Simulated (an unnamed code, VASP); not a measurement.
## One calculation of HfH, two programs

```
Hf H
1.0
     3.19566   -0.00269   -0.02236
    -1.60016    2.76618    0.02236
     0.02163   -0.01249    5.56023
Hf H
2 2
Direct
  0.28723 0.71277 0.29689
  0.61864 0.38136 0.75975
  0.28549 0.71451 0.92398
  0.62038 0.37962 0.13265
```

Alike in both runs: functional r2SCAN; k mesh 12 × 12 × 6; occupations gaussian, width 0.1 eV; no spin polarisation.

The unnamed code relaxed the structure, and its values are those at the end. VASP's run is a single point on that final structure, the one shown.

|  | VASP | unnamed code |
| --- | --- | --- |
| version | VASP 6.6.1 | unnamed code |
| potentials or method | VASP PAW PBE potentials, release 64 (Hf_pv, H), cutoff 520 eV | scalar-relativistic, plane waves, PAW |
| valence electrons in the cell | 22 | 54 |

VASP gave:

```
gap on the k mesh at the Fermi level (eV) : none
pressure (GPa)                            : -0.8
rms of the force components (eV/Å)        : 0.006
```

Estimate the unnamed code's values.

gap on the k mesh at the Fermi level (eV): none; pressure (GPa): 0.0; rms of the force components (eV/Å): 0.010.

VASP's potentials were made for PBE, not for r2SCAN. A gap of «none» marks a metal or a gap that the smearing closes. VASP's potentials hold 22 valence electrons a cell and the unnamed code's 54, so a difference there can come from the potentials and not from the codes.

Spin-orbit coupling is off throughout.

Cost of the runs:

|  | unnamed code | VASP |
| --- | --- | --- |
| wall time | 95 s | not given |
| run on | 2 threads | 1 core |
| processor | Arm Neoverse V2 | Intel Xeon Platinum 8375C (Ice Lake) |
| launch command | `dft run input.yaml --threads 2 --pin off --max-ram 5120MiB --backend cpu --events-out ev --progress --plain --runs-dir out` | `mpirun -np 1 vasp_std > vasp.out` |

Each time is that of a single run on a shared host, so it is rough. The unnamed code's time covers its whole relaxation, of 4 steps. The unnamed code was a development build.
